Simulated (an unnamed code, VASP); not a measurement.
**WSe2 in VASP and in the unnamed code**

The input INCAR:

```
SYSTEM = WSe2
ALGO = Normal
DIPOL = 0.5 0.5 0.500
EDIFF = 1E-7
EDIFFG = -0.003
ENCUT = 520
IBRION = 2
IDIPOL = 3
ISIF = 2
ISMEAR = 0
KPAR = 2
LASPH = .True.
LCHARG = .False.
LDIPOL = .True.
LREAL = .False.
LWAVE = .False.
NELM = 100
NSW = 80
PREC = Accurate
SIGMA = 0.01
```

KPOINTS

```
k-points
0
Gamma
  12 12 1
  0 0 0
```

The input POSCAR:

```
WSe2
1.0
    3.2984100000      0.0000000000      0.0000000000
   -1.6492050000      2.8565068521      0.0000000000
    0.0000000000      0.0000000000     30.0000000000
W Se
2 4
Direct
    0.3333333333      0.6666666667      0.6081666667
    0.6666666667      0.3333333333      0.3918333333
    0.6666666667      0.3333333333      0.6639000000
    0.6666666667      0.3333333333      0.5524333333
    0.3333333333      0.6666666667      0.4475666667
    0.3333333333      0.6666666667      0.3361000000
```

Input for the unnamed code:

```yaml
crystal:
  lattice:
    - [3.29841, 0.0, 0.0]
    - [-1.649205, 2.8565068521, 0.0]
    - [0.0, 0.0, 30.0]
  atoms:
    - { symbol: W, position: [0.3333333333, 0.6666666667, 0.6081666667] }
    - { symbol: Se, position: [0.6666666667, 0.3333333333, 0.6639] }
    - { symbol: Se, position: [0.6666666667, 0.3333333333, 0.5524333333] }
    - { symbol: W, position: [0.6666666667, 0.3333333333, 0.3918333333] }
    - { symbol: Se, position: [0.3333333333, 0.6666666667, 0.4475666667] }
    - { symbol: Se, position: [0.3333333333, 0.6666666667, 0.3361] }
  periodic: [true, true, false]
scf:
  occupations: { method: fixed }
output:
  forces: true
  stress: false
  eigenvalues: true
  write_density: true
  write_potential: true
  elf: true
  volumetric_format: npy
kpoints:
  mp_grid: { grid: [12, 12, 1] }
relax:
  f_tol: 0.003
  max_steps: 60
hamiltonian:
  xc: lda
```

Alike in both runs: task relaxation of the atoms; functional LDA; k mesh 12 × 12 × 1; no spin polarisation.

|  | VASP | unnamed code |
| --- | --- | --- |
| version | VASP 6.6.1 | unnamed code |
| potentials or method | VASP PAW LDA potentials, release 64 (W_sv, Se) | scalar-relativistic, plane waves, PAW |
| plane-wave cutoff (eV) | 520 | 420 |
| occupations | gaussian, width 0.01 eV | fixed |
| valence electrons in the cell | 52 | 92 |

```csv
,VASP,unnamed code,unnamed code less VASP
"gap on the k mesh at the Fermi level, each at its own relaxed structure (eV)",1.22,1.22,+0.004
```

LDA's correlation is that of Perdew and Zunger in VASP and of Perdew and Wang (1992) in the unnamed code. VASP's potentials hold 52 valence electrons a cell and the unnamed code's 92, so a difference there can come from the potentials and not from the codes. The unnamed code's warnings: slab cell height set, xc potential rough in thin density.

Neither program's run includes spin-orbit coupling.

Cost of the runs:

- unnamed code: 35 s of wall time on 8 threads of an Arm Neoverse V1, started by `dft run input.yaml --threads 8 --pin off --max-ram 22528MiB --backend cpu --events-out ev --progress --plain --runs-dir out`.

Each run was timed once on a shared host, so it is rough. The unnamed code's time covers its whole relaxation, of 6 steps. The unnamed code was a development build.
